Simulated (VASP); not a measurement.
Write the native input for VASP 6.6.1 that does the following.

* Task: single point
* Functional: BLYP
* Dispersion: D3(BJ)
* Potentials or basis: VASP PAW PBE potentials, release 64 (Zn)
* Cutoff: 500 eV
* k mesh: 10 × 10 × 10
* Occupations: fermi-dirac, width 0.1 eV
* Spin: no spin polarisation
* Dipole correction: no
* Further INCAR settings: ALGO = Normal; EDIFF = 1e-06; NBANDS = 12

The structure of Zn lies in POSCAR:

```
Zn
1.0
   -1.5383796318      1.5383796318      1.5383796318
    1.5383796318     -1.5383796318      1.5383796318
    1.5383796318      1.5383796318     -1.5383796318
Zn
1
Direct
    0.0000000000      0.0000000000      0.0000000000
```

This isn't the form of Zn at room conditions, which is hcp.

One way to write it, as run:

INCAR

```
SYSTEM = Zn
PREC     = Accurate       ! precision mode
ENCUT    = 500            ! plane-wave cutoff, eV
EDIFF    = 1E-6           ! SCF threshold, eV
ISMEAR   = -1             ! smearing method
SIGMA    = 0.1            ! smearing width, eV
LREAL    = .FALSE.        ! projectors in reciprocal space
LASPH    = .TRUE.         ! aspherical terms in the spheres
NELM     = 120            ! most SCF steps
ALGO     = Normal         ! electronic algorithm
ISIF     = 2              ! what is computed and relaxed
LWAVE    = .FALSE.        ! write WAVECAR
LCHARG   = .FALSE.        ! write CHGCAR
GGA      = B5             ! functional
ALDAX    = 1.0          
AGGAX    = 1.0          
AGGAC    = 1.0          
ALDAC    = 0.0          
IVDW     = 12             ! dispersion correction
VDW_S6   = 1.0          
VDW_S8   = 2.6996       
VDW_A1   = 0.4298       
VDW_A2   = 4.2359       
NBANDS   = 12             ! bands
GGA_COMPAT= .FALSE.
```

KPOINTS

```
Automatic mesh
0
G
  10 10 10
  0 0 0
```

Potentials or basis: VASP PAW PBE potentials, release 64 (Zn).

Launch:

```sh
$ cat potpaw_PBE.64/Zn/POTCAR > POTCAR
$ mpirun -np 1 vasp_std > vasp.out
```

It gave:

| Property | Result |
| --- | --- |
| Pressure | 0.4 GPa |
| Band gap on the k mesh | zero (bands 6 and 7 overlap by 5.25 eV) |
| Dispersion energy per atom | -0.940 eV |

Caveat: the PAW data sets were made with another functional, which shifts forces and pressure a little.

It took 15 s on 1 thread of Intel Xeon 8481C, with other jobs on the host, peak memory 0.13 GiB.
